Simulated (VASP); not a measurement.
Input of a VASP 6.6.1 run:

The input POSCAR:

```
MgO
1.0
    4.2042173703      0.0000000000      0.0000000000
    0.0000000000     -4.2042173703      0.0000000000
    0.0000000000      0.0000000000     -4.2042173703
Mg O
4 4
Direct
    0.0000000000      0.0000000000      0.0000000000
    0.5000000000      0.5000000000      0.0000000000
    0.5000000000      0.0000000000      0.5000000000
    0.0000000000      0.5000000000      0.5000000000
    0.4583751304      0.0000000000      0.0000000000
    0.0000000000      0.5000000000      0.0000000000
    0.0000000000      0.0000000000      0.5000000000
    0.5000000000      0.5000000000      0.5000000000
```

Contents of INCAR.step1:

```
SYSTEM = MgO
  ALGO = Normal
  EDIFF = 1E-4
  ENCUT = 520
  GGA = PE
  ISMEAR = 0
  LASPH = .True.
  LCHARG = .False.
  LREAL = .False.
  LWAVE = .True.
  NBANDS = 26
  NELM = 80
  PREC = Accurate
  SIGMA = 0.05
```

INCAR.step2

```
SYSTEM = MgO
  ALGO = Normal
  EDIFF = 1E-6
  ENCUT = 520
  ISIF = 2
  ISMEAR = 0
  ISTART = 1
  LASPH = .True.
  LCHARG = .True.
  LELF = .True.
  LMIXTAU = .True.
  LREAL = .False.
  LVHAR = .True.
  LWAVE = .False.
  METAGGA = R2SCAN
  NBANDS = 26
  NELM = 80
  PREC = Accurate
  SIGMA = 0.05
```

File KPOINTS:

```
k-points
0
Gamma
  6 6 6
  0 0 0
```

Potentials or basis: VASP PAW PBE potentials, release 64 (Mg, O).

Run with:

```console
$ cat potpaw_PBE.64/Mg/POTCAR potpaw_PBE.64/O/POTCAR > POTCAR
$ cp INCAR.step1 INCAR
$ mpirun -np 1 vasp_std > vasp.out
$ cp INCAR.step2 INCAR
$ mpirun -np 1 vasp_std > vasp.out
```

Question: Predict the band gap on the k mesh.

Answer: 5.60 eV.

Question: What does it give for the largest force?

Answer: 2.233 eV/Å.

Forces in eV/Å, atoms in the order of the input:
```
Mg  -0.679  0.000  0.000
Mg  -0.293  0.000  0.000
Mg  -0.293  0.000  0.000
Mg   0.056  0.000  0.000
O    2.233  0.000  0.000
O   -0.558  0.000  0.000
O   -0.558  0.000  0.000
O    0.092  0.000  0.000
```

Caveat: the cell differs from its parent crystal (atom 5 (O) moved +0.175 Å towards its neighbour atom 1 (Mg) at 2.102 Å); the PAW data sets were made with another functional, which shifts forces and pressure a little.

Time and hardware: the r2SCAN single point behind this (8 atoms in its input) needed 2 min on one MPI rank of AMD EPYC 9R45 (Zen 5). The host was shared with other jobs, which can slow a run.
